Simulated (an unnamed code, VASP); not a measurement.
**Two plane-wave programs on Ga3Se**

The input INCAR:

```
SYSTEM = Ga3Se
ALGO = Normal ; EDIFF = 1E-6
ENCUT = 500 ; GGA = PE
GGA_COMPAT = .FALSE. ; ISIF = 2
ISMEAR = -1 ; IVDW = 12
LASPH = .TRUE. ; LCHARG = .FALSE.
LREAL = .FALSE. ; LWAVE = .FALSE.
NBANDS = 30 ; NELM = 120
PREC = Accurate ; SIGMA = 0.1
```

Contents of KPOINTS:

```
k-points
0
G
  4 4 4
  0 0 0
```

POSCAR

```
Ga3Se
1.0
    4.3413100000      0.0021800000      0.0006200000
    0.0021800000      4.4800900000     -0.0006700000
    0.0006200000     -0.0006700000      4.3779600000
Ga Se
3 1
Direct
    0.0008500000      0.5021400000      0.4971400000
    0.5029800000      0.0005700000      0.5061300000
    0.5008500000      0.4974000000      0.0063700000
    0.9934600000      0.0000500000      0.9935300000
```

Input for the unnamed code:

```yaml
crystal:
  lattice:
    - [4.34131, 0.00218, 0.00062]
    - [0.00218, 4.48009, -0.00067]
    - [0.00062, -0.00067, 4.37796]
  atoms:
    - { symbol: Ga, position: [0.00085, 0.50214, 0.49714] }
    - { symbol: Ga, position: [0.50298, 0.00057, 0.50613] }
    - { symbol: Ga, position: [0.50085, 0.4974, 0.00637] }
    - { symbol: Se, position: [0.99346, 5.0e-05, 0.99353] }
basis:
  ecutwfc: 540.0
  xc_grid: 2
kpoints:
  mp_grid:
    grid: [4, 4, 4]
hamiltonian:
  xc: pbe
  dispersion: d3bj
scf:
  convergence:
    dr2_threshold: 1.0e-09
  occupations:
    method: fermi_dirac
    width: 0.1
output:
  forces: true
  stress: true
```

Alike in both runs: task single point; functional PBE; dispersion D3(BJ); k mesh 4 × 4 × 4; occupations fermi-dirac, width 0.1 eV; no spin polarisation.

|  | VASP | unnamed code |
| --- | --- | --- |
| version | VASP 6.6.1 | unnamed code |
| potentials or method | VASP PAW PBE potentials, release 64 (Ga_d, Se), cutoff 500 eV | plane waves, PAW |
| valence electrons in the cell | 45 | 55 |

The unnamed code gave:

| Item | Value |
| --- | --- |
| pressure (GPa) | -1.6 |
| rms of the force components (eV/Å) | 0.016 |

**Question.** What did VASP give for the same quantities?

**Answer.** Pressure (GPa): -1.6; rms of the force components (eV/Å): 0.017.

Atom by atom the forces differ by 0.001 eV/Å (rms over components). VASP's potentials hold 45 valence electrons a cell and the unnamed code's 55, so a difference there can come from the potentials and not from the codes. The unnamed code's warnings: stress scf threshold loose.

The k mesh is coarse, so the values compare programs but aren't converged.
